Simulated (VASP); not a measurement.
# MoS3 (Pm-3m) in VASP: notebook

The runs below take MoS3 through single point, relaxation of cell and atoms, with PBE+U.

Everything below comes from runs of VASP 6.6.1. Logs are shortened: lines on timing, memory, paths and dates and some standing lists are left out, and cuts for length are marked.

## (1) The cell of the first run

It takes space group Pm-3m (No. 221, cubic). The conventional cell has a = 4.688 Å, b = 4.688 Å, c = 4.688 Å, α = 90.00°, β = 90.00°, γ = 90.00°. Mo (site symmetry m-3m) has 6 S at 2.34 Å within 3.1 Å. S (site symmetry 4/mmm) has 2 Mo at 2.34 Å within 3.1 Å.

## (2) Single point, PBE+U

INCAR reads:

```
SYSTEM = MoS3
PREC     = Accurate       ! precision mode
ENCUT    = 520            ! plane-wave cutoff, eV
EDIFF    = 1E-6           ! SCF threshold, eV
ISMEAR   = 0              ! smearing method
SIGMA    = 0.1            ! smearing width, eV
LREAL    = .FALSE.        ! projectors in reciprocal space
LASPH    = .TRUE.         ! aspherical terms in the spheres
NELM     = 150            ! most SCF steps
ALGO     = Normal         ! electronic algorithm
ISIF     = 2              ! what is computed and relaxed
LWAVE    = .FALSE.        ! write WAVECAR
LCHARG   = .FALSE.        ! write CHGCAR
LMAXMIX  = 4              ! l up to which the mixer works
LDAU     = .TRUE.         ! DFT+U
LDAUTYPE = 2            
LDAUL    = 2 -1           ! shell
LDAUU    = 4.38 0         ! U, eV
LDAUJ    = 0 0          
LDAUPRINT= 1            
GGA      = PE             ! functional
NBANDS   = 24             ! bands
```

KPOINTS reads:

```
Automatic mesh
0
G
  4 4 4
  0 0 0
```

POSCAR reads:

```
MoS3
1.0
    4.6876554080      0.0000000000      0.0000000000
    0.0000000000      4.6876554080      0.0000000000
    0.0000000000      0.0000000000      4.6876554080
Mo S
1 3
Direct
    0.0000000000      0.0000000000      0.0000000000
    0.0000000000      0.0000000000      0.5000000000
    0.0000000000      0.5000000000      0.0000000000
    0.5000000000      0.0000000000      0.0000000000
```

Potentials or basis: VASP PAW PBE potentials, release 64 (Mo_sv, S).

Command:

```bash
$ cat potpaw_PBE.64/Mo_sv/POTCAR potpaw_PBE.64/S/POTCAR > POTCAR
$ mpirun -np 1 vasp_std > vasp.out
```

OUTCAR:

```text
SYSTEM = MoS3
   PREC = Accurate
   ENCUT = 520
   EDIFF = 1E-6
   ISMEAR = 0
   LREAL = .FALSE.
   LASPH = .TRUE.
   NELM = 150
   ISIF = 2
   GGA = PE

 ion  position               nearest neighbor table
   1  0.000  0.000  0.000-   2 2.34   3 2.34   4 2.34   2 2.34   3 2.34   4 2.34
   2  0.000  0.000  0.500-   1 2.34   1 2.34
   3  0.000  0.500  0.000-   1 2.34   1 2.34
   4  0.500  0.000  0.000-   1 2.34   1 2.34

  LATTYP: Found a simple cubic cell.
 ALAT       =     4.6876554080

  Lattice vectors:

 A1 = (   4.6876554080,   0.0000000000,   0.0000000000)
 A2 = (   0.0000000000,   4.6876554080,   0.0000000000)
 A3 = (   0.0000000000,   0.0000000000,   4.6876554080)

Analysis of symmetry for initial positions (statically):
=====================================================================
 Subroutine PRICEL returns:
 Original cell was already a primitive cell.

 Routine SETGRP: Setting up the symmetry group for a
 simple cubic supercell.

 Subroutine GETGRP returns: Found 48 space group operations
 (whereof 48 operations were pure point group operations)
 out of a pool of 48 trial point group operations.

The static configuration has the point symmetry O_h .

Analysis of symmetry for dynamics (positions and initial velocities):
=====================================================================
 Subroutine PRICEL returns:
 Original cell was already a primitive cell.

 Routine SETGRP: Setting up the symmetry group for a
 simple cubic supercell.

 Subroutine GETGRP returns: Found 48 space group operations
 (whereof 48 operations were pure point group operations)
 out of a pool of 48 trial point group operations.

The dynamic configuration has the point symmetry O_h .

 Subroutine INISYM returns: Found 48 space group operations
 (whereof 48 operations are pure point group operations),
 and found     1 'primitive' translations

----------------------------------------------------------------------------------------

                                     Primitive cell

  volume of cell :     103.0071

  direct lattice vectors                    reciprocal lattice vectors
     4.687655408  0.000000000  0.000000000     0.213326261  0.000000000  0.000000000
     0.000000000  4.687655408  0.000000000     0.000000000  0.213326261  0.000000000
     0.000000000  0.000000000  4.687655408     0.000000000  0.000000000  0.213326261

  length of vectors
     4.687655408  4.687655408  4.687655408     0.213326261  0.213326261  0.213326261

  position of ions in fractional coordinates (direct lattice)
     0.000000000  0.000000000  0.000000000
     0.000000000  0.000000000  0.500000000
     0.000000000  0.500000000  0.000000000
     0.500000000  0.000000000  0.000000000

  ion indices of the primitive-cell ions
   primitive index   ion index
                 1           1
                 2           2
                 3           3
                 4           4

----------------------------------------------------------------------------------------

 KPOINTS: Automatic mesh

Automatic generation of k-mesh.
 Grid dimensions read from file:
 generate k-points for:    4    4    4

 Generating k-lattice:

  Cartesian coordinates                     Fractional coordinates (reciprocal lattice)
     0.053331565  0.000000000  0.000000000     0.250000000  0.000000000  0.000000000
     0.000000000  0.053331565  0.000000000     0.000000000  0.250000000  0.000000000
     0.000000000  0.000000000  0.053331565     0.000000000  0.000000000  0.250000000

  Length of vectors
     0.053331565  0.053331565  0.053331565

  Shift w.r.t. Gamma in fractional coordinates (k-lattice)
     0.000000000  0.000000000  0.000000000

 Subroutine IBZKPT returns following result:
 ===========================================

 Found     10 irreducible k-points:

 Following reciprocal coordinates:
            Coordinates               Weight
  0.000000  0.000000  0.000000      1.000000
  0.250000  0.000000  0.000000      6.000000
  0.500000  0.000000  0.000000      3.000000
  0.250000  0.250000  0.000000     12.000000
  0.500000  0.250000  0.000000     12.000000
  0.500000  0.500000  0.000000      3.000000
  0.250000  0.250000  0.250000      8.000000
  0.500000  0.250000  0.250000     12.000000
  0.500000  0.500000  0.250000      6.000000
  0.500000  0.500000  0.500000      1.000000
   k-points           NKPTS =     10   k-points in BZ     NKDIM =     10   number of bands    NBANDS=     24
   number of dos      NEDOS =    301   number of ions     NIONS =      4
   total plane-waves  NPLWV =  46656
   dimension x,y,z NGX =    36 NGY =   36 NGZ =   36
   dimension x,y,z NGXF=    72 NGYF=   72 NGZF=   72
   ions per type =               1   3
   NGX,Y,Z   is equivalent  to a cutoff of  12.77, 12.77, 12.77 a.u.
   NGXF,Y,Z  is equivalent  to a cutoff of  25.53, 25.53, 25.53 a.u.
 SYSTEM =  MoS3
   PREC   = accura    normal or accurate (medium, high low for compatibility)
   ISTART =      0    job   : 0-new  1-cont  2-samecut
   ICHARG =      2    charge: 1-file 2-atom 10-const
   ISPIN  =      1    spin polarized calculation?
   LNONCOLLINEAR =      F non collinear calculations
   LSORBIT =      F    spin-orbit coupling
   LASPH  =      T    aspherical Exc in radial PAW
   ENCUT  =  520.0 eV  38.22 Ry    6.18 a.u.   8.72  8.72  8.72*2*pi/ulx,y,z
   NELM   =    150;   NELMIN=  2; NELMDL= -5     # of ELM steps
   EDIFF  = 0.1E-05   stopping-criterion for ELM
   LREAL  =      F    real-space projection
   EDIFFG = 0.1E-04   stopping-criterion for IOM
   NSW    =      0    number of steps for IOM
   IBRION =     -1    ionic relax: 0-MD 1-quasi-New 2-CG
   NFREE  =      0    steps in history (QN), initial steepest desc. (CG)
   ISIF   =      2    stress and relaxation
   ISYM   =      2    0-nonsym 1-usesym 2-fastsym
   POTIM  = 0.5000    time-step for ionic-motion
   TEBEG  =    0.0;   TEEND  =   0.0 temperature during run
   PSTRESS=    0.0 pullay stress
   NELECT =      32.0000    total number of electrons
   NUPDOWN=      -1.0000    fix difference up-down
   EMIN   =  10.00;   EMAX   =-10.00  energy-range for DOS
   EFERMI =   0.00;   METHOD = LEGACY
   ISMEAR =     0;   SIGMA  =   0.10  broadening in eV -4-tet -1-fermi 0-gaus
   EFERMI_NEDOS =   21; number of points for ismear=-14 and -15
   IALGO  =     38    algorithm
   IMIX   =      4    mixing-type and parameters
     AMIX     =   0.40;   BMIX     =  1.00
     AMIX_MAG =   1.60;   BMIX_MAG =  1.00
  volume/ion in A,a.u.               =      25.75       173.78
  Fermi-wavevector in a.u.,A,eV,Ry     =   1.108756  2.095244 16.726171  1.229339
  Thomas-Fermi vector in A             =   2.245287
   LORBIT       =      0    0 simple, 1 ext, 2 COOP (PROOUT), +10 PAW based schemes
 LDA+U is selected, type is set to LDAUTYPE =  2
   angular momentum for each species LDAUL =     2   -1
   U (eV)           for each species LDAUU =   4.4  0.0
   J (eV)           for each species LDAUJ =   0.0  0.0
   GGA     = PE    functional components
   LHFCALC =     F    Hartree Fock is set to
   AEXX    =    0.0000 exact exchange contribution
   IVDW    =     0    specifies the selected vdW correction
   LEPSILON=     F    determine dielectric tensor
   LRPA    =     F    only Hartree local field effects (RPA)
 non-spin polarized calculation
 Gauss-broadening in eV      SIGMA  =   0.10
  energy-cutoff  :      520.00
  volume of cell :      103.01
 maximum number of plane-waves:      2800
 NGX is ok and might be reduce to    36
   NGX = 17   NGY = 17   NGZ = 17

atom =   1  type =  1  l = 2

 onsite density matrix

spin component  1

  0.3595  0.0000 -0.0000 -0.0000  0.0000
  0.0000  0.3595 -0.0000 -0.0000 -0.0000
 -0.0000 -0.0000  0.3846 -0.0000 -0.0000
 -0.0000 -0.0000 -0.0000  0.3595 -0.0000
  0.0000 -0.0000 -0.0000 -0.0000  0.3846

spin component  2

  0.3595  0.0000 -0.0000 -0.0000  0.0000
  0.0000  0.3595 -0.0000 -0.0000 -0.0000
 -0.0000 -0.0000  0.3846 -0.0000 -0.0000
 -0.0000 -0.0000 -0.0000  0.3595 -0.0000
  0.0000 -0.0000 -0.0000 -0.0000  0.3846

 occupancies and eigenvectors

  o =  0.3595  v =  1.0000  0.0000  0.0000  0.0000  0.0000  0.0000  0.0000  0.0000  0.0000  0.0000      0.0000  0.0000  0.0000  0.0000  0.0000  0.0000  0.0000  0.0000  0.0000  0.0000
  o =  0.3595  v =  0.0000  0.0000  0.0000  0.0000  0.0000  1.0000  0.0000  0.0000  0.0000  0.0000      0.0000  0.0000  0.0000  0.0000  0.0000  0.0000  0.0000  0.0000  0.0000  0.0000
  o =  0.3595  v =  0.0000  0.4175 -0.0000  0.9087  0.0000  0.0000  0.0000  0.0000  0.0000  0.0000      0.0000  0.0000  0.0000  0.0000  0.0000  0.0000  0.0000  0.0000  0.0000  0.0000
  o =  0.3595  v =  0.0000  0.0000  0.0000  0.0000  0.0000  0.0000  0.4175 -0.0000  0.9087  0.0000      0.0000  0.0000  0.0000  0.0000  0.0000  0.0000  0.0000  0.0000  0.0000  0.0000
  o =  0.3595  v =  0.0000  0.0000  0.0000  0.0000  0.0000  0.0000  0.9087 -0.0000 -0.4175  0.0000      0.0000  0.0000  0.0000  0.0000  0.0000  0.0000  0.0000  0.0000  0.0000  0.0000
  o =  0.3595  v =  0.0000  0.9087 -0.0000 -0.4175  0.0000  0.0000  0.0000  0.0000  0.0000  0.0000      0.0000  0.0000  0.0000  0.0000  0.0000  0.0000  0.0000  0.0000  0.0000  0.0000
  o =  0.3846  v =  0.0000  0.0000  0.0000  0.0000  0.0000  0.0000  0.0000  1.0000 -0.0000 -0.0000      0.0000  0.0000  0.0000  0.0000  0.0000  0.0000  0.0000  0.0000  0.0000  0.0000
  o =  0.3846  v =  0.0000  0.0000  1.0000 -0.0000 -0.0000  0.0000  0.0000  0.0000  0.0000  0.0000      0.0000  0.0000  0.0000  0.0000  0.0000  0.0000  0.0000  0.0000  0.0000  0.0000
  o =  0.3846  v =  0.0000 -0.0000  0.0000 -0.0000  1.0000  0.0000  0.0000  0.0000  0.0000  0.0000      0.0000  0.0000  0.0000  0.0000  0.0000  0.0000  0.0000  0.0000  0.0000  0.0000
  o =  0.3846  v =  0.0000  0.0000  0.0000  0.0000  0.0000  0.0000 -0.0000  0.0000 -0.0000  1.0000      0.0000  0.0000  0.0000  0.0000  0.0000  0.0000  0.0000  0.0000  0.0000  0.0000

 number of electron      32.0000001 magnetization

 Free energy of the ion-electron system (eV)
  ---------------------------------------------------
  ext. energy  EPLUGINS =         0.00000000
  ---------------------------------------------------
  free energy    TOTEN  =       -18.15331821 eV

  energy without entropy =      -18.15331809  energy(sigma->0) =      -18.15331815

 E-fermi :   3.0236     XC(G=0):  -8.5373

 val. band max:        2.6758261708   @ k =   0.5000   0.2500   0.2500
 cond. band min:       3.3641139213   @ k =   0.5000   0.5000   0.0000
 fundamental gap:      0.6882877505
 Fermi energy:         3.0235822317

 k-point     1 :       0.0000    0.0000    0.0000
  band No.  band energies     occupation
      1     -59.8515      2.00000
      2     -33.9022      2.00000
      3     -33.9022      2.00000
      4     -33.9022      2.00000
      5     -10.6503      2.00000
      6      -9.2678      2.00000
[... 16 lines left out ...]
     23       9.7501      0.00000
     24      10.5724      0.00000

 k-point     2 :       0.2500    0.0000    0.0000
  band No.  band energies     occupation
      1     -59.8514      2.00000
      2     -33.9066      2.00000
      3     -33.9022      2.00000
      4     -33.9022      2.00000
      5     -10.4416      2.00000
      6      -9.2556      2.00000
[... 16 lines left out ...]
     23      10.5874      0.00000
     24      11.2237      0.00000
[... 187 lines left out ...]
     23      10.9159      0.00000
     24      10.9159      0.00000

 k-point    10 :       0.5000    0.5000    0.5000
  band No.  band energies     occupation
      1     -59.8510      2.00000
      2     -33.9106      2.00000
      3     -33.9106      2.00000
      4     -33.9106      2.00000
      5      -9.0097      2.00000
      6      -9.0097      2.00000
[... 16 lines left out ...]
     23      10.1426      0.00000
     24      10.1426      0.00000

------------------------ aborting loop because EDIFF is reached ----------------------------------------

  FORCE on cell =-STRESS in cart. coord.  units (eV):
  Direction    XX          YY          ZZ          XY          YZ          ZX
  --------------------------------------------------------------------------------------
  -------------------------------------------------------------------------------------
  Total        0.4967228      0.4967228      0.4967228      0.0000000     -0.0000000      0.0000000
  in kB        7.7260524      7.7260524      7.7260524      0.0000000     -0.0000000      0.0000000
  external PRESSURE =       7.7260524 kB  Pullay stress =       0.0000000 kB

 VOLUME and BASIS-vectors are now :
 -----------------------------------------------------------------------------
  energy-cutoff  :      520.00
  volume of cell :      103.01
      direct lattice vectors                 reciprocal lattice vectors
     4.687655408  0.000000000  0.000000000     0.213326261  0.000000000  0.000000000
     0.000000000  4.687655408  0.000000000     0.000000000  0.213326261  0.000000000
     0.000000000  0.000000000  4.687655408     0.000000000  0.000000000  0.213326261

 POSITION                                       TOTAL-FORCE (eV/Angst)
 -----------------------------------------------------------------------------------
      0.00000      0.00000      0.00000         0.000000      0.000000      0.000000
      0.00000      0.00000      2.34383         0.000000      0.000000      0.000000
      0.00000      2.34383      0.00000         0.000000      0.000000      0.000000
      2.34383      0.00000      0.00000         0.000000      0.000000      0.000000
 -----------------------------------------------------------------------------------
    total drift:                                0.000000     -0.000000     -0.000000

  FREE ENERGIE OF THE ION-ELECTRON SYSTEM (eV)
  ---------------------------------------------------
  free  energy   TOTEN  =       -18.1533182052 eV

  energy  without entropy=      -18.1533180869  energy(sigma->0) =      -18.15331815
```

It took 18 s on 1 thread of Intel Xeon Platinum 8259CL at 2.50GHz (Skylake/Cascade Lake), shared host; peak memory 0.21 GiB.

What came out:

| Property | Result |
| --- | --- |
| Free energy | -18.1533 eV |
| Pressure | 0.8 GPa |
| Band gap on the k mesh | zero (band 16 reaches 3.38 eV, above the bottom of band 17 at 2.29 eV) |

Eigenvalues of the final occupation matrices:
| site | spin | trace | eigenvalues |
| --- | --- | --- | --- |
| site 1 d | 1 | 1.85 | 0.36 0.36 0.36 0.38 0.38 |
| site 1 d | 2 | 1.85 | 0.36 0.36 0.36 0.38 0.38 |

Caveat: U without spin polarisation on a metal has little footing.

(Part 1 of 2 ends here.)
